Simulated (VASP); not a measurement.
# Mo4SeS8 in VASP: single point with PBE+D3(BJ)

Aim: the single point of Mo4SeS8 with PBE+D3(BJ).

All numbers are computed with VASP 6.6.1; they aren't measurements. Logs are shortened: lines on timing, memory, paths and dates and some standing lists are left out, and cuts for length are marked.

## (1) The cell of the first run

The cell holds a slab with vacuum, 13 atoms: a = 6.308 Å, b = 6.308 Å, c = 20.135 Å, α = 90.00°, β = 90.00°, γ = 120.00°.

## (2) Single point, PBE+D3(BJ), collinear spin

The input, INCAR:

```
SYSTEM = Mo4SeS8
PREC = Accurate ; ENCUT = 400
EDIFF = 1E-6 ; ISMEAR = 0
SIGMA = 0.05 ; LREAL = .FALSE.
LASPH = .TRUE. ; NELM = 200
ALGO = Normal ; ISIF = 2
LWAVE = .FALSE. ; LCHARG = .FALSE.
ISPIN = 2 ; MAGMOM = 0 0 0 0 0 0 0 0 0 0 0 0 2
LORBIT = 11 ; LMAXMIX = 4
LDIPOL = .TRUE. ; IDIPOL = 3
DIPOL = 0.5 0.5 0.290 ; GGA = PE
IVDW = 12 ; NBANDS = 71
GGA_COMPAT = .FALSE. ; NELMDL = -8
```

The input, KPOINTS:

```
Automatic mesh
0
G
  6 6 1
  0 0 0
```

The input, POSCAR:

```
Mo4SeS8
1.0
    6.3080736968      0.0000000000      0.0000000000
   -3.1540368484      5.4629520704      0.0000000000
    0.0000000000      0.0000000000     20.1349133952
Mo S Se
4 8 1
Direct
    0.0000000000      0.0000000000      0.2765076059
    0.0000000000      0.5000000000      0.2765076059
    0.5000000000      0.0000000000      0.2765076059
    0.5000000000      0.5000000000      0.2765076059
    0.1666666667      0.3333333333      0.3543553059
    0.1666666667      0.8333333333      0.3543553059
    0.6666666667      0.3333333333      0.3543553059
    0.6666666667      0.8333333333      0.3543553059
    0.1666666667      0.3333333333      0.1986599059
    0.1666666667      0.8333333333      0.1986599059
    0.6666666667      0.3333333333      0.1986599059
    0.6666666667      0.8333333333      0.1986599059
    0.1666666667      0.3333333333      0.4551752081
```

Potentials or basis: VASP PAW PBE potentials, release 64 (Mo_sv, S, Se).

The run is started by

```console
$ cat potpaw_PBE.64/Mo_sv/POTCAR potpaw_PBE.64/S/POTCAR potpaw_PBE.64/Se/POTCAR > POTCAR
$ mpirun -np 1 vasp_std > vasp.out
```

OUTCAR:

```text
SYSTEM = Mo4SeS8
   PREC = Accurate
   ENCUT = 400
   EDIFF = 1E-6
   ISMEAR = 0
   LREAL = .FALSE.
   LASPH = .TRUE.
   NELM = 200
   ISIF = 2
   ISPIN = 2
   LORBIT = 11
   GGA = PE
   IVDW = 12
   NELMDL = -8
 IVDW          = 12

 ion  position               nearest neighbor table
   1  0.000  0.000  0.277-   8 2.40  12 2.40   9 2.40   5 2.40  10 2.40   6 2.40   3 3.15   3 3.15
                             4 3.15   2 3.15   2 3.15   4 3.15
   2  0.000  0.500  0.277-   7 2.40  11 2.40  10 2.40   6 2.40   5 2.40   9 2.40   4 3.15   4 3.15
                             1 3.15   1 3.15   3 3.15   3 3.15
   3  0.500  0.000  0.277-   6 2.40  10 2.40   7 2.40  11 2.40   8 2.40  12 2.40   1 3.15   1 3.15
                             4 3.15   4 3.15   2 3.15   2 3.15
   4  0.500  0.500  0.277-   5 2.40   9 2.40   8 2.40  12 2.40  11 2.40   7 2.40   2 3.15   2 3.15
                             3 3.15   3 3.15   1 3.15   1 3.15
   5  0.167  0.333  0.354-  13 2.03   4 2.40   1 2.40   2 2.40
   6  0.167  0.833  0.354-   3 2.40   2 2.40   1 2.40
   7  0.667  0.333  0.354-   2 2.40   3 2.40   4 2.40
   8  0.667  0.833  0.354-   1 2.40   4 2.40   3 2.40
   9  0.167  0.333  0.199-   4 2.40   1 2.40   2 2.40
  10  0.167  0.833  0.199-   3 2.40   2 2.40   1 2.40
  11  0.667  0.333  0.199-   2 2.40   3 2.40   4 2.40
  12  0.667  0.833  0.199-   1 2.40   4 2.40   3 2.40
  13  0.167  0.333  0.455-   5 2.03

  LATTYP: Found a hexagonal cell.
 ALAT       =     6.3080736968
 C/A-ratio  =     3.1919274192

  Lattice vectors:

 A1 = (   6.3080736968,   0.0000000000,   0.0000000000)
 A2 = (  -3.1540368484,   5.4629520704,   0.0000000000)
 A3 = (   0.0000000000,   0.0000000000,  20.1349133952)

Analysis of symmetry for initial positions (statically):
=====================================================================
 Subroutine PRICEL returns:
 Original cell was already a primitive cell.

 Routine SETGRP: Setting up the symmetry group for a
 hexagonal supercell.

 Subroutine GETGRP returns: Found  6 space group operations
 (whereof  2 operations were pure point group operations)
 out of a pool of 24 trial point group operations.

The static configuration has the point symmetry C_1h.
 The point group associated with its full space group is C_3v.

Analysis of symmetry for dynamics (positions and initial velocities):
=====================================================================
 Subroutine PRICEL returns:
 Original cell was already a primitive cell.

 Routine SETGRP: Setting up the symmetry group for a
 hexagonal supercell.

 Subroutine GETGRP returns: Found  6 space group operations
 (whereof  2 operations were pure point group operations)
 out of a pool of 24 trial point group operations.

The dynamic configuration has the point symmetry C_1h.
 The point group associated with its full space group is C_3v.

Analysis of structural, dynamic, and magnetic symmetry:
=====================================================================
 Subroutine PRICEL returns:
 Original cell was already a primitive cell.

 Routine SETGRP: Setting up the symmetry group for a
 hexagonal supercell.

 Subroutine GETGRP returns: Found  6 space group operations
 (whereof  2 operations were pure point group operations)
 out of a pool of 24 trial point group operations.

The overall configuration has the point symmetry C_1h.
 The point group associated with its full space group is C_3v.

 Subroutine INISYM returns: Found  6 space group operations
 (whereof  2 operations are pure point group operations),
 and found     1 'primitive' translations

----------------------------------------------------------------------------------------

                                     Primitive cell

  volume of cell :     693.8633

  direct lattice vectors                    reciprocal lattice vectors
     6.308073697  0.000000000  0.000000000     0.158527000  0.091525606  0.000000000
    -3.154036848  5.462952070  0.000000000     0.000000000  0.183051212  0.000000000
     0.000000000  0.000000000 20.134913395     0.000000000  0.000000000  0.049664976

  length of vectors
     6.308073697  6.308073697 20.134913395     0.183051212  0.183051212  0.049664976

  position of ions in fractional coordinates (direct lattice)
     0.000000000  0.000000000  0.276507606
     0.000000000  0.500000000  0.276507606
     0.500000000  0.000000000  0.276507606
     0.500000000  0.500000000  0.276507606
     0.166666667  0.333333333  0.354355306
     0.166666667  0.833333333  0.354355306
[... 93 lines left out ...]
   EFERMI_NEDOS =   21; number of points for ismear=-14 and -15
   IALGO  =     38    algorithm
   IMIX   =      4    mixing-type and parameters
     AMIX     =   0.40;   BMIX     =  1.00
     AMIX_MAG =   1.60;   BMIX_MAG =  1.00
  volume/ion in A,a.u.               =      53.37       360.19
  Fermi-wavevector in a.u.,A,eV,Ry     =   0.886029  1.674351 10.681209  0.785047
  Thomas-Fermi vector in A             =   2.007140
   LORBIT       =     11    0 simple, 1 ext, 2 COOP (PROOUT), +10 PAW based schemes
   GGA     = PE    functional components
   LHFCALC =     F    Hartree Fock is set to
   AEXX    =    0.0000 exact exchange contribution
   IVDW    =    12    specifies the selected vdW correction
   LEPSILON=     F    determine dielectric tensor
   LRPA    =     F    only Hartree local field effects (RPA)
 spin polarized calculation
 Gauss-broadening in eV      SIGMA  =   0.05
  energy-cutoff  :      400.00
  volume of cell :      693.86
 maximum number of plane-waves:     12624
 NGX is ok and might be reduce to    42
   NGX = 21   NGY = 21   NGZ = 65

 dipolmoment           0.000000      0.000000     -0.002337 electrons x Angstroem

 number of electron     109.9999997 magnetization      -0.0003376

 number of electron     109.9999997 magnetization       0.0000401

 dipolmoment           0.000000      0.000000      0.045974 electrons x Angstroem

 Free energy of the ion-electron system (eV)
  ---------------------------------------------------
  ext. energy  EPLUGINS =         0.00000000
  ---------------------------------------------------
  free energy    TOTEN  =       -89.53625331 eV

  energy without entropy =      -89.53625331  energy(sigma->0) =      -89.53625331

 E-fermi :  -1.2084     XC(G=0):  -4.2175

 val. band max:       -1.5637619845   @ k =   0.3333   0.3333   0.0000
 cond. band min:      -0.2271231136   @ k =   0.3333   0.3333   0.0000
 fundamental gap:      1.3366388709
 Fermi energy:        -1.2083855155

 spin component 1

 k-point     1 :       0.0000    0.0000    0.0000
  band No.  band energies     occupation
      1     -62.6015      1.00000
      2     -62.5610      1.00000
      3     -62.5407      1.00000
      4     -62.5407      1.00000
      5     -36.9569      1.00000
      6     -36.9274      1.00000
[... 479 lines left out ...]
     66       1.3764      0.00000
     67       1.4936      0.00000
 Fermi energy:        -1.2083855155

 spin component 2

 k-point     1 :       0.0000    0.0000    0.0000
  band No.  band energies     occupation
      1     -62.6015      1.00000
      2     -62.5610      1.00000
      3     -62.5407      1.00000
      4     -62.5407      1.00000
      5     -36.9569      1.00000
      6     -36.9274      1.00000
[... 479 lines left out ...]
     66       1.3764      0.00000
     67       1.4936      0.00000
 [bands above 67 left out]

------------------------ aborting loop because EDIFF is reached ----------------------------------------

 vacuum level on the upper side and lower side of the slab       (xc-potential included)         0.119        -0.115

 Edisp (eV)   -4.24120

 E8    (eV) :    -1.8253

  FORCE on cell =-STRESS in cart. coord.  units (eV):
  Direction    XX          YY          ZZ          XY          YZ          ZX
  --------------------------------------------------------------------------------------
  -------------------------------------------------------------------------------------
  Total      -0.39216    -0.39216     2.31686     0.00000    -0.00000     0.00000
  in kB      -0.90553    -0.90553     5.34980     0.00000    -0.00000     0.00000
  external pressure =        1.18 kB  Pullay stress =        0.00 kB

 VOLUME and BASIS-vectors are now :
 -----------------------------------------------------------------------------
  energy-cutoff  :      400.00
  volume of cell :      693.86
      direct lattice vectors                 reciprocal lattice vectors
     6.308073697  0.000000000  0.000000000     0.158527000  0.091525606  0.000000000
    -3.154036848  5.462952070  0.000000000     0.000000000  0.183051212  0.000000000
     0.000000000  0.000000000 20.134913395     0.000000000  0.000000000  0.049664976

 POSITION                                       TOTAL-FORCE (eV/Angst)
 -----------------------------------------------------------------------------------
      0.00000      0.00000      5.56746        -0.000000     -0.442651     -0.058865
     -1.57702      2.73148      5.56746        -0.383347      0.221325     -0.058865
      3.15404      0.00000      5.56746        -0.000000      0.000000      0.036462
      1.57702      2.73148      5.56746         0.383347      0.221325     -0.058865
      0.00000      1.82098      7.13491        -0.000000      0.000000     -1.488752
     -1.57702      4.55246      7.13491        -0.026818     -0.015483      0.049639
      3.15404      1.82098      7.13491        -0.000000      0.030967      0.049639
      1.57702      4.55246      7.13491         0.026818     -0.015483      0.049639
      0.00000      1.82098      4.00000        -0.000000      0.000000      0.165327
     -1.57702      4.55246      4.00000         0.058173      0.033586     -0.031210
      3.15404      1.82098      4.00000        -0.000000     -0.067173     -0.031210
      1.57702      4.55246      4.00000        -0.058173      0.033586     -0.031210
      0.00000      1.82098      9.16491        -0.000000      0.000000      1.408271
 -----------------------------------------------------------------------------------
    total drift:                                0.000000     -0.000000     -0.000498

  FREE ENERGIE OF THE ION-ELECTRON SYSTEM (eV)
  ---------------------------------------------------
  free  energy   TOTEN  =       -93.7774492665 eV

  energy  without entropy=      -93.7774492665  energy(sigma->0) =      -93.77744927

 vacuum level on the upper side and lower side of the slab         4.348         4.107

 total charge

# of ion       s       p       d       tot
------------------------------------------
    1        2.289   6.222   3.979  12.490
    2        2.289   6.222   3.979  12.490
    3        2.292   6.225   3.952  12.469
    4        2.289   6.222   3.979  12.490
    5        1.316   2.373   0.000   3.688
    6        1.368   2.331   0.000   3.699
    7        1.368   2.331   0.000   3.699
    8        1.368   2.331   0.000   3.699
    9        1.364   2.340   0.000   3.704
   10        1.363   2.342   0.000   3.705
   11        1.363   2.342   0.000   3.705
   12        1.363   2.342   0.000   3.705
   13        1.488   2.301   0.054   3.843
--------------------------------------------------
tot         21.522  45.925  15.944  83.390

 magnetization (x)

# of ion       s       p       d       tot
------------------------------------------
    1       -0.000  -0.000  -0.000  -0.000
    2       -0.000  -0.000  -0.000  -0.000
    3        0.000   0.000  -0.000  -0.000
    4       -0.000  -0.000  -0.000  -0.000
    5        0.000  -0.000   0.000  -0.000
    6       -0.000   0.000   0.000   0.000
    7       -0.000   0.000   0.000   0.000
    8       -0.000   0.000   0.000   0.000
    9        0.000   0.000   0.000   0.000
   10        0.000   0.000   0.000   0.000
   11        0.000   0.000   0.000   0.000
   12        0.000   0.000   0.000   0.000
   13       -0.000  -0.000  -0.000  -0.000
--------------------------------------------------
tot         -0.000   0.000  -0.000  -0.000
```

Wall time 23 min (1 thread of Intel Xeon 8259CL, shared host); peak memory 0.93 GiB.

Results:

```yaml
Free_energy: -93.7774 eV
Largest_force: 1.489 eV/Å
Band_gap_on_the_k_mesh: 1.34 eV
Net_moment: 0.00 μB per cell
Valence_electrons_inside_the_program's_atomic_spheres: Mo 12.49, 12.47 (each value once); S 3.69, 3.70, 3.71 (each value once); Se 3.84
Dispersion_energy_per_atom: -0.326 eV
```

Forces in eV/Å, atoms in the order of the input:
```
Mo   0.000 -0.443 -0.059
Mo  -0.383  0.221 -0.059
Mo   0.000  0.000  0.036
Mo   0.383  0.221 -0.059
S    0.000  0.000 -1.489
S   -0.027 -0.015  0.050
S    0.000  0.031  0.050
S    0.027 -0.015  0.050
S    0.000  0.000  0.165
S    0.058  0.034 -0.031
S    0.000 -0.067 -0.031
S   -0.058  0.034 -0.031
Se   0.000  0.000  1.408
```
